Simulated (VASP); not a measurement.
# HfO2 (P1) in VASP: notebook

The runs below take HfO2 through single point, with PBE.

Program: VASP 6.6.1. These are calculated values, not measurements. Logs are shortened: lines on timing, memory, paths and dates and some standing lists are left out, and cuts for length are marked.

**1. The cell of the first run**

The typed cell holds 18 atoms: a = 5.098 Å, b = 5.240 Å, c = 8.061 Å, α = 90.00°, β = 108.43°, γ = 90.00°.

**2. Single point, PBE**

The input, INCAR:

```
ALGO = Normal ; EDIFF = 1E-6
ENCUT = 520 ; GGA = PE
GGA_COMPAT = False ; ISIF = 2
ISMEAR = -1 ; ISYM = -1
LASPH = True ; LCHARG = False
LREAL = Auto ; LWAVE = False
NBANDS = 81 ; NELM = 120
PREC = Accurate ; SIGMA = 0.1034
```

The input, KPOINTS:

```
explicit points
4
Reciprocal
  0.25000000   0.25000000   0.25000000 2
  0.25000000   0.25000000   0.75000000 2
  0.25000000   0.75000000   0.25000000 2
  0.25000000   0.75000000   0.75000000 2
```

The input, POSCAR:

```
HfO2
1.0
   -3.6048407432     -3.6048407432      0.0000000000
    0.0000000000      0.0000000000      5.2399198202
   -3.6048407432      7.2096814863      0.0000000000
Hf O
6 12
Direct
    0.1666535018      0.5063316026      0.3306031394
    0.8317028537      0.5104347188      0.6599932802
    0.4973050021      0.4919166874     -0.0040074817
    0.6683548146      0.0044351824      0.3407244372
    0.3367050271     -0.0028426007      0.6653547746
   -0.0042393921     -0.0154023349      0.0021816035
    0.5092196292      0.6798810139      0.4883428863
    0.1647936878      0.6786124830      0.8411353555
    0.8262488911      0.6963717242      0.1646004291
    0.3278023684      0.7873504064      0.1765364164
   -0.0012919665      0.8292428413      0.5059891583
    0.6606683909      0.8497494528      0.8322111517
    0.3535307357      0.2858274652      0.1954901895
    0.0439831728      0.3191537385      0.5132605844
    0.6210736690      0.3285012098      0.8123746767
    0.5549400031      0.1762131925      0.5201715694
    0.1409440905      0.2072167203      0.8384930751
    0.8373373144      0.2190741537      0.1688513798
```

Potentials or basis: VASP PAW PBE potentials, release 64 (Hf_pv, O).

Command:

```
$ cat potpaw_PBE.64/Hf_pv/POTCAR potpaw_PBE.64/O/POTCAR > POTCAR
$ mpirun -np 1 vasp_std > vasp.out
```

OUTCAR:

```text
EDIFF = 1E-6
   ENCUT = 520
   GGA = PE
   ISIF = 2
   ISMEAR = -1
   ISYM = -1
   LASPH = True
   LREAL = Auto
   NELM = 120
   PREC = Accurate

 ion  position               nearest neighbor table
   1  0.167  0.506  0.331-  13 2.02   7 2.02  14 2.03   9 2.08  10 2.24  18 2.32  11 2.52  16 2.71
                             6 3.55   2 3.58   2 3.58   3 3.61   3 3.62   5 3.63   4 3.64   4 3.65
   2  0.832  0.510  0.660-   7 1.99   8 2.06  14 2.09  15 2.10  16 2.31  17 2.38  11 2.39  12 2.57
                             4 3.56   1 3.58   1 3.58   5 3.60   4 3.60   6 3.61   3 3.61   5 3.61
   3  0.497  0.492  0.996-  15 1.98   8 2.01   9 2.09  13 2.24  18 2.34  17 2.38  10 2.46  12 2.58
                             1 3.61   6 3.61   2 3.61   1 3.62   5 3.62   2 3.63   6 3.64   5 3.66
   4  0.668  0.004  0.341-  16 1.94  11 2.01  10 2.15  18 2.16  13 2.22   7 2.36   9 2.45  14 2.58
                             5 3.54   2 3.56   5 3.58   2 3.60   6 3.62   1 3.64   6 3.65   1 3.65
   5  0.337  0.997  0.665-  12 1.93  11 2.00  16 2.08  17 2.24  14 2.33  15 2.33   8 2.52   7 2.52
                             4 3.54   4 3.58   6 3.59   2 3.60   2 3.61   3 3.62   1 3.63   6 3.66
   6  0.996  0.985  0.002-  12 1.95  17 2.07  10 2.10  18 2.16   9 2.34   8 2.39  13 2.54  15 2.72
                             1 3.55   5 3.59   2 3.61   3 3.61   4 3.62   3 3.64   4 3.65   5 3.66
   7  0.509  0.680  0.488-   2 1.99   1 2.02   4 2.36   5 2.52
   8  0.165  0.679  0.841-   3 2.01   2 2.06   6 2.39   5 2.52
   9  0.826  0.696  0.165-   1 2.08   3 2.09   6 2.34   4 2.45
  10  0.328  0.787  0.177-   6 2.10   4 2.15   1 2.24   3 2.46
  11  0.999  0.829  0.506-   5 2.00   4 2.01   2 2.39   1 2.52
  12  0.661  0.850  0.832-   5 1.93   6 1.95   2 2.57   3 2.58
  13  0.354  0.286  0.195-   1 2.02   4 2.22   3 2.24   6 2.54
  14  0.044  0.319  0.513-   1 2.03   2 2.09   5 2.33   4 2.58
  15  0.621  0.329  0.812-   3 1.98   2 2.10   5 2.33   6 2.72
  16  0.555  0.176  0.520-   4 1.94   5 2.08   2 2.31   1 2.71
  17  0.141  0.207  0.838-   6 2.07   5 2.24   2 2.38   3 2.38
  18  0.837  0.219  0.169-   6 2.16   4 2.16   1 2.32   3 2.34

IMPORTANT INFORMATION: All symmetrisations will be switched off!
NOSYMM: (Re-)initialisation of all symmetry stuff for point group C_1.

----------------------------------------------------------------------------------------

                                     Primitive cell

  volume of cell :     204.2763

  direct lattice vectors                    reciprocal lattice vectors
    -3.604840743 -3.604840743  0.000000000    -0.184936510 -0.092468255  0.000000000
     0.000000000  0.000000000  5.239919820     0.000000000  0.000000000  0.190842615
    -3.604840743  7.209681486  0.000000000    -0.092468255  0.092468255  0.000000000

  length of vectors
     5.098014669  5.239919820  8.060668950     0.206765304  0.190842615  0.130769860

  position of ions in fractional coordinates (direct lattice)
     0.166653502  0.506331603  0.330603139
     0.831702854  0.510434719  0.659993280
     0.497305002  0.491916687  0.995992518
     0.668354815  0.004435182  0.340724437
     0.336705027  0.997157399  0.665354775
     0.995760608  0.984597665  0.002181603
[... 10 lines left out ...]
     0.140944090  0.207216720  0.838493075
     0.837337314  0.219074154  0.168851380

  ion indices of the primitive-cell ions
   primitive index   ion index
                 1           1
                 2           2
                 3           3
                 4           4
                 5           5
                 6           6
[... 10 lines left out ...]
                17          17
                18          18

----------------------------------------------------------------------------------------

 KPOINTS: explicit points

Read explicit list of k-points.

 Found      4 k-points:

 Following reciprocal coordinates:
            Coordinates               Weight
  0.250000  0.250000  0.250000      0.250000
  0.250000  0.250000  0.750000      0.250000
  0.250000  0.750000  0.250000      0.250000
  0.250000  0.750000  0.750000      0.250000
   k-points           NKPTS =      4   k-points in BZ     NKDIM =      4   number of bands    NBANDS=     81
   number of dos      NEDOS =    301   number of ions     NIONS =     18
   total plane-waves  NPLWV =  96000
   dimension x,y,z NGX =    40 NGY =   40 NGZ =   60
   dimension x,y,z NGXF=    80 NGYF=   80 NGZF=  120
   ions per type =               6  12
   NGX,Y,Z   is equivalent  to a cutoff of  13.04, 12.69, 12.37 a.u.
   NGXF,Y,Z  is equivalent  to a cutoff of  26.09, 25.38, 24.75 a.u.
 SYSTEM =  unknown system
   PREC   = accura    normal or accurate (medium, high low for compatibility)
   ISTART =      0    job   : 0-new  1-cont  2-samecut
   ICHARG =      2    charge: 1-file 2-atom 10-const
   ISPIN  =      1    spin polarized calculation?
   LNONCOLLINEAR =      F non collinear calculations
   LSORBIT =      F    spin-orbit coupling
   LASPH  =      T    aspherical Exc in radial PAW
   ENCUT  =  520.0 eV  38.22 Ry    6.18 a.u.   9.48  9.74 14.99*2*pi/ulx,y,z
   NELM   =    120;   NELMIN=  2; NELMDL= -5     # of ELM steps
   EDIFF  = 0.1E-05   stopping-criterion for ELM
   LREAL  =      T    real-space projection
   EDIFFG = 0.1E-04   stopping-criterion for IOM
   NSW    =      0    number of steps for IOM
   IBRION =     -1    ionic relax: 0-MD 1-quasi-New 2-CG
   NFREE  =      0    steps in history (QN), initial steepest desc. (CG)
   ISIF   =      2    stress and relaxation
   ISYM   =     -1    0-nonsym 1-usesym 2-fastsym
   POTIM  = 0.5000    time-step for ionic-motion
   TEBEG  =    0.0;   TEEND  =   0.0 temperature during run
   PSTRESS=    0.0 pullay stress
   NELECT =     132.0000    total number of electrons
   NUPDOWN=      -1.0000    fix difference up-down
   EMIN   =  10.00;   EMAX   =-10.00  energy-range for DOS
   EFERMI =   0.00;   METHOD = LEGACY
   ISMEAR =    -1;   SIGMA  =   0.10  broadening in eV -4-tet -1-fermi 0-gaus
   EFERMI_NEDOS =   21; number of points for ismear=-14 and -15
   IALGO  =     38    algorithm
   IMIX   =      4    mixing-type and parameters
     AMIX     =   0.40;   BMIX     =  1.00
     AMIX_MAG =   1.60;   BMIX_MAG =  1.00
  volume/ion in A,a.u.               =      11.35        76.58
  Fermi-wavevector in a.u.,A,eV,Ry     =   1.415338  2.674601 27.254935  2.003181
  Thomas-Fermi vector in A             =   2.536787
   LORBIT       =      0    0 simple, 1 ext, 2 COOP (PROOUT), +10 PAW based schemes
   GGA     = PE    functional components
   LHFCALC =     F    Hartree Fock is set to
   AEXX    =    0.0000 exact exchange contribution
   IVDW    =     0    specifies the selected vdW correction
   LEPSILON=     F    determine dielectric tensor
   LRPA    =     F    only Hartree local field effects (RPA)
 non-spin polarized calculation
  energy-cutoff  :      520.00
  volume of cell :      204.28
 maximum number of plane-waves:      5497
 NGX is ok and might be reduce to    40
   NGX = 19   NGY = 19   NGZ = 29

 number of electron     131.9999986 magnetization

 Free energy of the ion-electron system (eV)
  ---------------------------------------------------
  ext. energy  EPLUGINS =         0.00000000
  ---------------------------------------------------
  free energy    TOTEN  =      -180.92612898 eV

  energy without entropy =     -180.92612898  energy(sigma->0) =     -180.92612898

 E-fermi :   5.6520     XC(G=0): -11.5803

 val. band max:        3.0864993074   @ k =   0.2500   0.2500   0.7500
 cond. band min:       8.1444251344   @ k =   0.2500   0.7500   0.2500
 fundamental gap:      5.0579258270
 Fermi energy:         5.6520220217

 k-point     1 :       0.2500    0.2500    0.2500
  band No.  band energies     occupation
      1     -26.3060      2.00000
      2     -26.1904      2.00000
      3     -26.1653      2.00000
      4     -26.1247      2.00000
      5     -26.0895      2.00000
      6     -26.0785      2.00000
[... 70 lines left out ...]
     77       9.3470      0.00000
     78       9.6013      0.00000

 k-point     2 :       0.2500    0.2500    0.7500
  band No.  band energies     occupation
      1     -26.3079      2.00000
      2     -26.1904      2.00000
      3     -26.1656      2.00000
      4     -26.1352      2.00000
      5     -26.1258      2.00000
      6     -26.0632      2.00000
[... 70 lines left out ...]
     77       9.3115      0.00000
     78       9.5116      0.00000

 k-point     3 :       0.2500    0.7500    0.2500
  band No.  band energies     occupation
      1     -26.3005      2.00000
      2     -26.1982      2.00000
      3     -26.1715      2.00000
      4     -26.1199      2.00000
      5     -26.1017      2.00000
      6     -26.0543      2.00000
[... 70 lines left out ...]
     77       9.3097      0.00000
     78       9.4764      0.00000

 k-point     4 :       0.2500    0.7500    0.7500
  band No.  band energies     occupation
      1     -26.3030      2.00000
      2     -26.1970      2.00000
      3     -26.1769      2.00000
      4     -26.1403      2.00000
      5     -26.1129      2.00000
      6     -26.0503      2.00000
[... 70 lines left out ...]
     77       9.3569      0.00000
     78       9.4810      0.00000
 [bands above 78 left out]

------------------------ aborting loop because EDIFF is reached ----------------------------------------

  FORCE on cell =-STRESS in cart. coord.  units (eV):
  Direction    XX          YY          ZZ          XY          YZ          ZX
  --------------------------------------------------------------------------------------
  -------------------------------------------------------------------------------------
  Total        9.1205531     -3.4556447      2.9613264     -0.4664081      1.3531542      2.1888254
  in kB       71.5341954    -27.1032647     23.2262341     -3.6581252     10.6130400     17.1673652
  external PRESSURE =      22.5523883 kB  Pullay stress =       0.0000000 kB

 VOLUME and BASIS-vectors are now :
 -----------------------------------------------------------------------------
  energy-cutoff  :      520.00
  volume of cell :      204.28
      direct lattice vectors                 reciprocal lattice vectors
    -3.604840743 -3.604840743  0.000000000    -0.184936510 -0.092468255  0.000000000
     0.000000000  0.000000000  5.239919820     0.000000000  0.000000000  0.190842615
    -3.604840743  7.209681486  0.000000000    -0.092468255  0.092468255  0.000000000

 POSITION                                       TOTAL-FORCE (eV/Angst)
 -----------------------------------------------------------------------------------
     -1.79253      1.78278      2.65314         1.297666     -0.748343     -0.285963
     -5.37733      1.76019      2.67464        -0.917259     -0.118431     -1.890431
     -5.38310      5.38808      2.57760        -0.772469      1.790189     -0.644213
     -3.63757      0.04720      0.02324         1.833606     -1.624562     -0.251130
     -3.61227      3.58323      5.22502         0.807498      0.714051      2.953635
     -3.59742     -3.57383      5.15921        -2.212511      0.408551      1.248821
[... 10 lines left out ...]
     -3.53071      5.53719      1.08580        -0.523260     -0.100339     -1.408802
     -3.62715     -1.80110      1.14793         0.304614     -0.444143     -1.310655
 -----------------------------------------------------------------------------------
    total drift:                               -0.003657      0.003457     -0.003136

  FREE ENERGIE OF THE ION-ELECTRON SYSTEM (eV)
  ---------------------------------------------------
  free  energy   TOTEN  =      -180.9261289796 eV

  energy  without entropy=     -180.9261289793  energy(sigma->0) =     -180.92612898
```

Run time: 2.1 min. Hardware: 1 thread of Intel Xeon Platinum 8488C (Sapphire Rapids), shared host; peak memory 0.31 GiB.

Results:

| Quantity | Value |
| --- | --- |
| Free energy | -180.9261 eV |
| Pressure | 2.3 GPa |
| Largest force | 3.144 eV/Å |
| Band gap on the k mesh | 5.06 eV |

Forces in eV/Å, atoms in the order of the input:
```
Hf   1.298 -0.748 -0.286
Hf  -0.917 -0.118 -1.890
Hf  -0.772  1.790 -0.644
Hf   1.834 -1.625 -0.251
Hf   0.807  0.714  2.954
Hf  -2.213  0.409  1.249
O   -0.301  0.916  1.000
O    0.512  0.062  1.666
O    0.067 -0.192  0.620
O    0.443 -0.520  0.694
O   -0.416 -0.277 -1.454
O   -0.493  0.020 -2.494
O    0.584 -1.299  0.314
O    0.185  0.332  0.182
O   -0.537  0.126  0.781
O    0.137  0.956  0.281
O   -0.523 -0.100 -1.409
O    0.305 -0.444 -1.311
```

Caveat: the stress differs along the axes, from -3 to 7 GPa; the atoms stand as in a frame of molecular dynamics; spin-orbit coupling is left out, which moves the levels of the heavy elements; a shifted mesh leaves out Γ, where band edges can lie; forces of over 1 eV/Å act on the atoms, so gaps and moduli don't describe the material at rest.

**3. Single point, PBE**

The input, INCAR:

```
PREC = Accurate
ENCUT = 520
EDIFF = 1E-6
ISMEAR = -1
SIGMA = 0.1034
LREAL = Auto
LASPH = True
NELM = 120
ALGO = Normal
ISIF = 2
LWAVE = False
LCHARG = False
GGA = PE
NBANDS = 81
GGA_COMPAT = False
ISYM = -1
```

KPOINTS is that of step 2.

The input, POSCAR:

```
HfO2
1.0
   -3.6048407432     -3.6048407432      0.0000000000
    0.0000000000      0.0000000000      5.2399198202
   -3.6048407432      7.2096814863      0.0000000000
Hf O
6 12
Direct
    0.1655377798      0.5088070221      0.3282912481
    0.8319186746      0.5129612842      0.6572350446
    0.4961536798      0.4873540221     -0.0041580200
    0.6679914144      0.0062474238      0.3420570897
    0.3365592046     -0.0006236737      0.6644389690
   -0.0039448807     -0.0207715010      0.0047177304
    0.5142374191      0.6855331996      0.4932076412
    0.1537778521      0.6950883076      0.8403822940
    0.8220651649      0.7059369469      0.1602209477
    0.3207598012      0.7899386140      0.1728531284
    0.0084645441      0.8208598886      0.5123351621
    0.6693521772      0.8354477073      0.8372203420
    0.3643984372      0.2807378835      0.1935338386
    0.0597412430      0.3297306179      0.5218189838
    0.6069630133      0.3510506006      0.8067588022
    0.5712295808      0.1710972745      0.5371977492
    0.1360609344      0.1913580807      0.8436688932
    0.8374774038      0.2104406246      0.1635554454
```

Potentials or basis: VASP PAW PBE potentials, release 64 (Hf_pv, O).

Command:

```
$ cat potpaw_PBE.64/Hf_pv/POTCAR potpaw_PBE.64/O/POTCAR > POTCAR
$ mpirun -np 1 vasp_std > vasp.out
```

Run time: 1.9 min. Hardware: 1 thread of Intel Xeon Platinum 8488C (Sapphire Rapids), shared host; peak memory 0.3 GiB.

Results (log left out):

* Free energy: -180.9836 eV
* Pressure: 2.3 GPa
* Largest force: 2.943 eV/Å
* Band gap on the k mesh: 4.79 eV (least direct gap 4.82 eV)

Forces on the atoms (eV/Å):
```
Hf   1.113 -0.935  0.031
Hf  -2.033  0.847 -1.398
Hf   0.247  1.613  0.559
Hf   1.463 -1.166 -0.692
Hf  -1.191  1.871  1.934
Hf  -1.470 -0.148  0.812
O    1.224  0.299  0.804
O   -0.669 -0.232 -0.183
O   -0.711  0.686 -0.507
O   -0.979  0.034 -0.001
O    1.171 -0.816 -0.620
O    1.644  0.199 -0.929
O    0.177  0.206  0.813
O    0.654 -0.509 -0.575
O   -0.571  0.119 -0.450
O    0.738 -1.357  0.211
O   -0.491 -1.015  0.309
O   -0.316  0.303 -0.117
```

Stress tensor (GPa, compression positive):
```
 4.62 -0.18  1.00
-0.18 -0.31  0.77
 1.00  0.77  2.61
```

Levels at points of the mesh, in eV from the valence-band top:
| k point | band 63 | band 64 | band 65 | band 66 | band 67 | band 68 | band 69 | band 70 |
| --- | --- | --- | --- | --- | --- | --- | --- | --- |
| (0.25, 0.25, 0.25) | -0.42 | -0.36 | -0.28 | -0.03 | 4.79 | 5.19 | 5.25 | 5.36 |

Caveat: the atoms stand as in a frame of molecular dynamics; spin-orbit coupling is left out, which moves the levels of the heavy elements; a shifted mesh leaves out Γ, where band edges can lie; forces of over 1 eV/Å act on the atoms, so gaps and moduli don't describe the material at rest.
